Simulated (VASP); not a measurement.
# ZrB2 in VASP: a series of runs, part 2 of 3

VASP 6.6.1. Earlier steps stand in the parts before.

### 3 Single point, r2SCAN

This run uses another cell than the first one, of 10.28 Å³/atom, 0.909 times its volume.

POSCAR reads:

```
ZrB2
1.0
    3.1709581027      0.0000000000      0.0000000000
   -1.5854790513      2.7461302713      0.0000000000
    0.0000000000      0.0000000000      3.5427929303
Zr B
1 2
Direct
    0.0000000000      0.0000000000      0.0000000000
    0.3333333333      0.6666666667      0.5000000000
    0.6666666667      0.3333333333      0.5000000000
```

INCAR.step1 reads:

```
SYSTEM = ZrB2
ALGO = Normal
EDIFF = 1E-4
ENCUT = 520
GGA = PE
ISMEAR = 0
LASPH = .True.
LCHARG = .False.
LREAL = .False.
LWAVE = .True.
NBANDS = 16
NELM = 80
PREC = Accurate
SIGMA = 0.05
```

INCAR.step2 reads:

```
SYSTEM = ZrB2
ALGO = Normal
EDIFF = 1E-7
ENCUT = 520
ISIF = 2
ISMEAR = 0
ISTART = 1
LASPH = .True.
LCHARG = .True.
LELF = .True.
LMIXTAU = .True.
LREAL = .False.
LVHAR = .True.
LWAVE = .False.
METAGGA = R2SCAN
NBANDS = 16
NELM = 80
PREC = Accurate
SIGMA = 0.05
```

KPOINTS reads:

```
k-points
0
Gamma
  12 12 10
  0 0 0
```

Potentials or basis: VASP PAW PBE potentials, release 64 (Zr_sv, B).

On the command line:

```bash
$ cat potpaw_PBE.64/Zr_sv/POTCAR potpaw_PBE.64/B/POTCAR > POTCAR
$ cp INCAR.step1 INCAR
$ mpirun -np 1 vasp_std > vasp.out
$ cp INCAR.step2 INCAR
$ mpirun -np 1 vasp_std > vasp.out
```

OUTCAR:

```text
SYSTEM = ZrB2
   EDIFF = 1E-7
   ENCUT = 520
   ISIF = 2
   ISMEAR = 0
   ISTART = 1
   LASPH = .True.
   LREAL = .False.
   METAGGA = R2SCAN
   NELM = 80
   PREC = Accurate

 ion  position               nearest neighbor table
   1  0.000  0.000  0.000-   2 2.55   3 2.55   2 2.55   3 2.55   2 2.55   2 2.55   3 2.55   3 2.55
                             3 2.55   3 2.55   2 2.55   2 2.55
   2  0.333  0.667  0.500-   3 1.83   3 1.83   3 1.83   1 2.55   1 2.55   1 2.55   1 2.55   1 2.55
                             1 2.55
   3  0.667  0.333  0.500-   2 1.83   2 1.83   2 1.83   1 2.55   1 2.55   1 2.55   1 2.55   1 2.55
                             1 2.55

  LATTYP: Found a hexagonal cell.
 ALAT       =     3.1709581027
 C/A-ratio  =     1.1172626113

  Lattice vectors:

 A1 = (   3.1709581027,   0.0000000000,   0.0000000000)
 A2 = (  -1.5854790513,   2.7461302713,   0.0000000000)
 A3 = (   0.0000000000,   0.0000000000,   3.5427929303)

Analysis of symmetry for initial positions (statically):
=====================================================================
 Subroutine PRICEL returns:
 Original cell was already a primitive cell.

 Routine SETGRP: Setting up the symmetry group for a
 hexagonal supercell.

 Subroutine GETGRP returns: Found 24 space group operations
 (whereof 24 operations were pure point group operations)
 out of a pool of 24 trial point group operations.

The static configuration has the point symmetry D_6h.

Analysis of symmetry for dynamics (positions and initial velocities):
=====================================================================
 Subroutine PRICEL returns:
 Original cell was already a primitive cell.

 Routine SETGRP: Setting up the symmetry group for a
 hexagonal supercell.

 Subroutine GETGRP returns: Found 24 space group operations
[... 122 lines left out ...]
   IALGO  =     38    algorithm
   IMIX   =      4    mixing-type and parameters
     AMIX     =   0.40;   BMIX     =  1.00
     AMIX_MAG =   1.60;   BMIX_MAG =  1.00
  volume/ion in A,a.u.               =      10.28        69.40
  Fermi-wavevector in a.u.,A,eV,Ry     =   1.367980  2.585108 25.461538  1.871370
  Thomas-Fermi vector in A             =   2.493985
   LORBIT       =      0    0 simple, 1 ext, 2 COOP (PROOUT), +10 PAW based schemes
   METAGGA = R2SCAN    functional components
   LHFCALC =     F    Hartree Fock is set to
   AEXX    =    0.0000 exact exchange contribution
   IVDW    =     0    specifies the selected vdW correction
   LEPSILON=     F    determine dielectric tensor
   LRPA    =     F    only Hartree local field effects (RPA)
 non-spin polarized calculation
 Gauss-broadening in eV      SIGMA  =   0.05
  energy-cutoff  :      520.00
  volume of cell :       30.85
 maximum number of plane-waves:       852
 NGX is ok and might be reduce to    24
   NGX = 11   NGY = 11   NGZ = 13

 number of electron      18.0000000 magnetization

 Free energy of the ion-electron system (eV)
  ---------------------------------------------------
  ext. energy  EPLUGINS =         0.00000000
  ---------------------------------------------------
  free energy    TOTEN  =       -40.63837162 eV

  energy without entropy =      -40.63780106  energy(sigma->0) =      -40.63808634

 E-fermi :  10.7431     XC(G=0): -13.3567

 val. band max:       10.7369542309   @ k =   0.0833   0.0000   0.3000
 cond. band min:      10.7930336019   @ k =   0.0833   0.0833   0.3000
 fundamental gap:      0.0560793710
 Fermi energy:        10.7431080886

 k-point     1 :       0.0000    0.0000    0.0000
  band No.  band energies     occupation
      1     -39.8152      2.00000
      2     -17.3090      2.00000
      3     -16.7359      2.00000
      4     -16.7359      2.00000
      5      -3.0182      2.00000
      6       7.8460      2.00000
[... 433 lines left out ...]
      3     -17.2014      2.00000
      4     -16.8985      2.00000
      5      -0.8581      2.00000
      6       3.6791      2.00000
[... 8 lines left out ...]
     15      18.7108      0.00000
     16      21.5280      0.00000

 [... further k-points ...]

------------------------ aborting loop because EDIFF is reached ----------------------------------------

  FORCE on cell =-STRESS in cart. coord.  units (eV):
  Direction    XX          YY          ZZ          XY          YZ          ZX
  --------------------------------------------------------------------------------------
  -------------------------------------------------------------------------------------
  Total       -0.0673298     -0.0673298      0.1673706     -0.0000000      0.0000000      0.0000000
  in kB       -3.4967172     -3.4967172      8.6922527     -0.0000000      0.0000000      0.0000000
  external PRESSURE =       0.5662728 kB  Pullay stress =       0.0000000 kB

 VOLUME and BASIS-vectors are now :
 -----------------------------------------------------------------------------
  energy-cutoff  :      520.00
  volume of cell :       30.85
      direct lattice vectors                 reciprocal lattice vectors
     3.170958103  0.000000000  0.000000000     0.315362098  0.182074392  0.000000000
    -1.585479051  2.746130271  0.000000000     0.000000000  0.364148784  0.000000000
     0.000000000  0.000000000  3.542792930     0.000000000  0.000000000  0.282263180

 POSITION                                       TOTAL-FORCE (eV/Angst)
 -----------------------------------------------------------------------------------
      0.00000      0.00000      0.00000         0.000000      0.000000      0.000000
     -0.00000      1.83075      1.77140        -0.000000      0.000000      0.000000
      1.58548      0.91538      1.77140         0.000000     -0.000000      0.000000
 -----------------------------------------------------------------------------------
    total drift:                               -0.000000      0.000000     -0.000000

  FREE ENERGIE OF THE ION-ELECTRON SYSTEM (eV)
  ---------------------------------------------------
  free  energy   TOTEN  =       -40.6383716160 eV

  energy  without entropy=      -40.6378010570  energy(sigma->0) =      -40.63808634
```

OSZICAR.step1:

```text
N       E                     dE             d eps       ncg     rms          rms(c)
DAV:   1     0.103436403995E+03    0.10344E+03   -0.96847E+03  3648   0.112E+03
DAV:   2    -0.234341945028E+02   -0.12687E+03   -0.12198E+03  4808   0.290E+02
DAV:   3    -0.276168021670E+02   -0.41826E+01   -0.41667E+01  5640   0.452E+01
DAV:   4    -0.276628217629E+02   -0.46020E-01   -0.46008E-01  4456   0.457E+00
DAV:   5    -0.276637070913E+02   -0.88533E-03   -0.88532E-03  5504   0.427E-01    0.213E+01
DAV:   6    -0.250244819055E+02    0.26392E+01   -0.59277E+00  4744   0.161E+01    0.857E+00
DAV:   7    -0.249805513692E+02    0.43931E-01   -0.59928E-01  5008   0.487E+00    0.315E+00
DAV:   8    -0.249837818756E+02   -0.32305E-02   -0.94013E-02  4344   0.244E+00    0.396E-01
DAV:   9    -0.249800696827E+02    0.37122E-02   -0.19095E-02  4528   0.101E+00    0.215E-01
DAV:  10    -0.249797603965E+02    0.30929E-03   -0.17333E-03  4328   0.380E-01    0.355E-02
DAV:  11    -0.249797680662E+02   -0.76697E-05   -0.55499E-05  2520   0.747E-02
   1 F= -.24979768E+02 E0= -.24979461E+02  d E =-.614104E-03
```

Run time: 70 s. Hardware: 1 thread of Intel Xeon 6975P-C (Granite Rapids), shared host; peak memory 0.19 GiB.

What came out:

```
Free energy            : -40.6384 eV
Pressure               : 0.1 GPa
Band gap on the k mesh : zero (band 9 reaches 11.24 eV, above the bottom of band 10 at 10.01 eV)
```

Stress tensor (GPa, compression positive):
```
-0.35  0.00  0.00
 0.00 -0.35  0.00
 0.00  0.00  0.87
```

Caveat: the PAW data sets were made with another functional, which shifts forces and pressure a little.

### 4 Single point, PBE

This run uses another cell than the first one, of 10.28 Å³/atom, 0.909 times its volume.

INCAR reads:

```
  PREC = Accurate
  ENCUT = 520
  EDIFF = 1E-7
  ISMEAR = 0
  SIGMA = 0.05
  LREAL = False
  LASPH = True
  NELM = 100
  ALGO = Normal
  ISIF = 2
  LWAVE = False
  LCHARG = False
  GGA = PE
  NBANDS = 16
```

KPOINTS reads:

```
Automatic mesh
0
Gamma
  12 12 10
```

POSCAR reads:

```
ZrB2
1.0
    3.1709581027      0.0000000000      0.0475643715
   -1.5854790513      2.7461302713     -0.0237821858
    0.0531418940      0.0000000000      3.5427929303
Zr B
1 2
Direct
    0.0000000000      0.0000000000      0.0000000000
    0.3333333333      0.6666666667      0.5000000000
    0.6666666667      0.3333333333      0.5000000000
```

Potentials or basis: VASP PAW PBE potentials, release 64 (Zr_sv, B).

On the command line:

```bash
$ cat potpaw_PBE.64/Zr_sv/POTCAR potpaw_PBE.64/B/POTCAR > POTCAR
$ mpirun -np 1 vasp_std > vasp.out
```

OUTCAR:

```text
PREC = Accurate
   ENCUT = 520
   EDIFF = 1E-7
   ISMEAR = 0
   LREAL = False
   LASPH = True
   NELM = 100
   ISIF = 2
   GGA = PE

 ion  position               nearest neighbor table
   1  0.000  0.000  0.000-   3 2.51   2 2.51   3 2.51   2 2.51   3 2.55   2 2.55   2 2.55   3 2.55
                             3 2.58   2 2.58   3 2.58   2 2.58
   2  0.333  0.667  0.500-   3 1.83   3 1.83   3 1.83   1 2.51   1 2.51   1 2.55   1 2.55   1 2.58
                             1 2.58
   3  0.667  0.333  0.500-   2 1.83   2 1.83   2 1.83   1 2.51   1 2.51   1 2.55   1 2.55   1 2.58
                             1 2.58

  LATTYP: Found a base centered monoclinic cell.
 ALAT       =     3.1713148154
 B/A-ratio  =     1.7318559847
 C/A-ratio  =     1.1172626113
 COS(beta)  =    -0.0299932515

  Lattice vectors:

 A1 = (  -1.5854790513,   2.7461302713,  -0.0237821858)
 A2 = (  -1.5854790514,  -2.7461302713,  -0.0237821857)
 A3 = (   0.0531418940,   0.0000000000,   3.5427929303)

Analysis of symmetry for initial positions (statically):
=====================================================================
 Subroutine PRICEL returns:
 Original cell was already a primitive cell.

 Routine SETGRP: Setting up the symmetry group for a
 base centered monoclinic supercell.

 Subroutine GETGRP returns: Found  4 space group operations
 (whereof  4 operations were pure point group operations)
 out of a pool of  4 trial point group operations.

The static configuration has the point symmetry C_2h.

Analysis of symmetry for dynamics (positions and initial velocities):
=====================================================================
 Subroutine PRICEL returns:
 Original cell was already a primitive cell.

 Routine SETGRP: Setting up the symmetry group for a
 base centered monoclinic supercell.

 Subroutine GETGRP returns: Found  4 space group operations
 (whereof  4 operations were pure point group operations)
 out of a pool of  4 trial point group operations.

[... 122 lines left out ...]
     AMIX_MAG =   1.60;   BMIX_MAG =  1.00
  volume/ion in A,a.u.               =      10.28        69.38
  Fermi-wavevector in a.u.,A,eV,Ry     =   1.368083  2.585302 25.465358  1.871651
  Thomas-Fermi vector in A             =   2.494078
   LORBIT       =      0    0 simple, 1 ext, 2 COOP (PROOUT), +10 PAW based schemes
   GGA     = PE    functional components
   LHFCALC =     F    Hartree Fock is set to
   AEXX    =    0.0000 exact exchange contribution
   IVDW    =     0    specifies the selected vdW correction
   LEPSILON=     F    determine dielectric tensor
   LRPA    =     F    only Hartree local field effects (RPA)
 non-spin polarized calculation
 Gauss-broadening in eV      SIGMA  =   0.05
  energy-cutoff  :      520.00
  volume of cell :       30.84
 maximum number of plane-waves:       845
   NGX = 11   NGY = 11   NGZ = 13

 number of electron      18.0000000 magnetization

 Free energy of the ion-electron system (eV)
  ---------------------------------------------------
  ext. energy  EPLUGINS =         0.00000000
  ---------------------------------------------------
  free energy    TOTEN  =       -24.95860062 eV

  energy without entropy =      -24.95827101  energy(sigma->0) =      -24.95843581

 E-fermi :  10.5721     XC(G=0): -12.4274

 val. band max:       10.5685155397   @ k =   0.0000   0.0833   0.3000
 cond. band min:      10.5780657541   @ k =  -0.0833   0.1667   0.3000
 fundamental gap:      0.0095502144
 Fermi energy:        10.5721227884

 k-point     1 :       0.0000    0.0000    0.0000
  band No.  band energies     occupation
      1     -38.1552      2.00000
      2     -16.3416      2.00000
      3     -15.7897      2.00000
      4     -15.7890      2.00000
      5      -2.2254      2.00000
      6       7.8772      2.00000
[... 433 lines left out ...]
      3     -16.1596      2.00000
      4     -16.1550      2.00000
      5       1.9833      2.00000
      6       2.1661      2.00000
[... 8 lines left out ...]
     15      19.4270      0.00000
     16      19.9854      0.00000

 [... further k-points ...]

------------------------ aborting loop because EDIFF is reached ----------------------------------------

  FORCE on cell =-STRESS in cart. coord.  units (eV):
  Direction    XX          YY          ZZ          XY          YZ          ZX
  --------------------------------------------------------------------------------------
  -------------------------------------------------------------------------------------
  Total        0.0784913      0.0340401      0.1138535      0.0000000     -0.0000000     -1.4206591
  in kB        4.0772961      1.7682431      5.9142158      0.0000000     -0.0000000    -73.7973511
  external PRESSURE =       3.9199183 kB  Pullay stress =       0.0000000 kB

 VOLUME and BASIS-vectors are now :
 -----------------------------------------------------------------------------
  energy-cutoff  :      520.00
  volume of cell :       30.84
      direct lattice vectors                 reciprocal lattice vectors
     3.170958103  0.000000000  0.047564372     0.315433070  0.182074392 -0.004731496
    -1.585479051  2.746130271 -0.023782186     0.000000000  0.364148784  0.000000000
     0.053141894  0.000000000  3.542792930    -0.004234901  0.000000000  0.282326704

 POSITION                                       TOTAL-FORCE (eV/Angst)
 -----------------------------------------------------------------------------------
      0.00000      0.00000      0.00000         0.000000      0.000000     -0.000000
      0.02657      1.83075      1.77140        -0.000000     -0.009080      0.000000
      1.61205      0.91538      1.79518         0.000000      0.009080     -0.000000
 -----------------------------------------------------------------------------------
    total drift:                               -0.000000      0.000000     -0.000000

  FREE ENERGIE OF THE ION-ELECTRON SYSTEM (eV)
  ---------------------------------------------------
  free  energy   TOTEN  =       -24.9586006209 eV

  energy  without entropy=      -24.9582710077  energy(sigma->0) =      -24.95843581
```

OSZICAR:

```text
N       E                     dE             d eps       ncg     rms          rms(c)
DAV:   1     0.102374964973E+03    0.10237E+03   -0.96942E+03 12752   0.112E+03
DAV:   2    -0.235033923258E+02   -0.12588E+03   -0.12079E+03 16608   0.289E+02
DAV:   3    -0.275825283899E+02   -0.40791E+01   -0.40605E+01 19904   0.449E+01
DAV:   4    -0.276416340657E+02   -0.59106E-01   -0.59095E-01 15296   0.495E+00
DAV:   5    -0.276427409184E+02   -0.11069E-02   -0.11068E-02 19344   0.482E-01    0.214E+01
DAV:   6    -0.250028489988E+02    0.26399E+01   -0.59597E+00 16912   0.161E+01    0.858E+00
DAV:   7    -0.249594877372E+02    0.43361E-01   -0.60630E-01 17384   0.488E+00    0.316E+00
DAV:   8    -0.249626187710E+02   -0.31310E-02   -0.94233E-02 15416   0.245E+00    0.390E-01
DAV:   9    -0.249588671995E+02    0.37516E-02   -0.18673E-02 16056   0.100E+00    0.208E-01
DAV:  10    -0.249585947609E+02    0.27244E-03   -0.16109E-03 15008   0.368E-01    0.349E-02
DAV:  11    -0.249586027622E+02   -0.80013E-05   -0.55118E-05 16928   0.716E-02    0.109E-02
DAV:  12    -0.249586005636E+02    0.21985E-05   -0.27369E-06 16216   0.143E-02    0.576E-03
DAV:  13    -0.249586006209E+02   -0.57236E-07   -0.27747E-07 15504   0.514E-03
   1 F= -.24958601E+02 E0= -.24958436E+02  d E =-.329613E-03
```

Run time: 84 s. Hardware: 1 thread of Intel Xeon Platinum 8559C (Emerald Rapids), shared host; peak memory 0.29 GiB.

Results:

| Item | Value |
| --- | --- |
| Free energy | -24.9586 eV |
| Pressure | 0.4 GPa |
| Largest force | 0.009 eV/Å |
| Band gap on the k mesh | zero (band 9 reaches 11.00 eV, above the bottom of band 10 at 9.94 eV) |

Forces on the atoms (eV/Å):
```
Zr   0.000  0.000  0.000
B    0.000 -0.009  0.000
B    0.000  0.009  0.000
```

Levels at points of the mesh, in eV from the Fermi level:
```
           k point  band 7  band 8  band 9  band 10  band 11  band 12
(0.00, 0.00, 0.00)   -2.69   -2.66   -2.44     3.23     3.24     4.09
(0.50, 0.00, 0.00)   -3.98   -3.13   -2.75     2.13     2.19     4.84
(0.00, 0.50, 0.00)   -3.98   -3.13   -2.75     2.14     2.16     4.84
(0.00, 0.00, 0.50)   -1.04   -1.04    0.23     0.26     0.69     0.70
(0.50, 0.00, 0.50)   -4.68   -4.19   -2.08     3.60     3.99     5.19
(0.00, 0.50, 0.50)   -4.70   -4.17   -2.09     3.62     3.98     5.20
```

### 5 Relaxation of shape and atoms at fixed volume, PBE (volume scaled by 0.945)

INCAR reads:

```
SYSTEM = ZrB2
PREC = Accurate
ENCUT = 600
EDIFF = 1E-6
ISMEAR = 0
SIGMA = 0.05
LREAL = .FALSE.
LASPH = .TRUE.
NELM = 100
ALGO = Normal
ISIF = 4
LWAVE = .FALSE.
LCHARG = .FALSE.
GGA = PE
IBRION = 2
NSW = 60
EDIFFG = -0.01
```

KPOINTS reads:

```
regular mesh
0
G
  12 12 10
  0 0 0
```

POSCAR reads:

```
ZrB2
1.0
    3.1144707208      0.0000000000      0.0000000000
   -1.5572353604      2.6972107636      0.0000000000
    0.0000000000      0.0000000000      3.4704842729
Zr B
1 2
Direct
    0.0000000000      0.0000000000      0.0000000000
    0.3333333333      0.6666666667      0.5000000000
    0.6666666667      0.3333333333      0.5000000000
```

On the command line:

```bash
$ cat potpaw_PBE.64/Zr_sv/POTCAR potpaw_PBE.64/B/POTCAR > POTCAR
$ mpirun -np 1 vasp_std > vasp.out
```

Wall time 33 s (1 thread of Intel Xeon Platinum 8559C (Emerald Rapids), shared host); peak memory 0.2 GiB.

Results (log left out):

```
Free energy             : -24.9029 eV
Pressure after relaxing : 15.2 GPa
Band gap on the k mesh  : zero (band 9 reaches 11.75 eV, above the bottom of band 10 at 10.56 eV)
```

Stress tensor (GPa, compression positive):
```
15.27  0.00  0.00
 0.00 15.27  0.00
 0.00  0.00 15.12
```

Final structure:
```cif
data_structure
_symmetry_space_group_name_H-M 'P 1'
_symmetry_Int_Tables_number 1
_cell_length_a 3.1145
_cell_length_b 3.1145
_cell_length_c 3.4705
_cell_angle_alpha 90.000
_cell_angle_beta 90.000
_cell_angle_gamma 120.000
_cell_volume 29.15
loop_
_atom_site_label
_atom_site_type_symbol
_atom_site_fract_x
_atom_site_fract_y
_atom_site_fract_z
_atom_site_occupancy
Zr1 Zr 0.00000 0.00000 0.00000 1
B1 B 0.33333 0.66667 0.50000 1
B2 B 0.66667 0.33333 0.50000 1
```

Levels at points of the mesh, in eV from the Fermi level:
```tsv
k point	band 6	band 7	band 8	band 9	band 10	band 11	band 12	band 13
(0.00, 0.00, 0.00)	-2.84	-2.84	-2.81	-2.42	3.54	3.54	4.35	4.35
(0.50, 0.00, 0.00)	-8.63	-4.19	-3.22	-2.94	2.23	2.35	5.17	5.27
(0.00, 0.00, 0.50)	-7.21	-1.09	-1.09	0.24	0.24	0.72	0.72	1.86
(0.50, 0.00, 0.50)	-7.15	-4.91	-4.41	-1.98	3.92	4.25	5.58	6.63
```

Caveat: the cell differs from its parent crystal (volume scaled by 0.945); the relaxation stopped at its first step, so nothing moved.

[end of part 2 of 3]
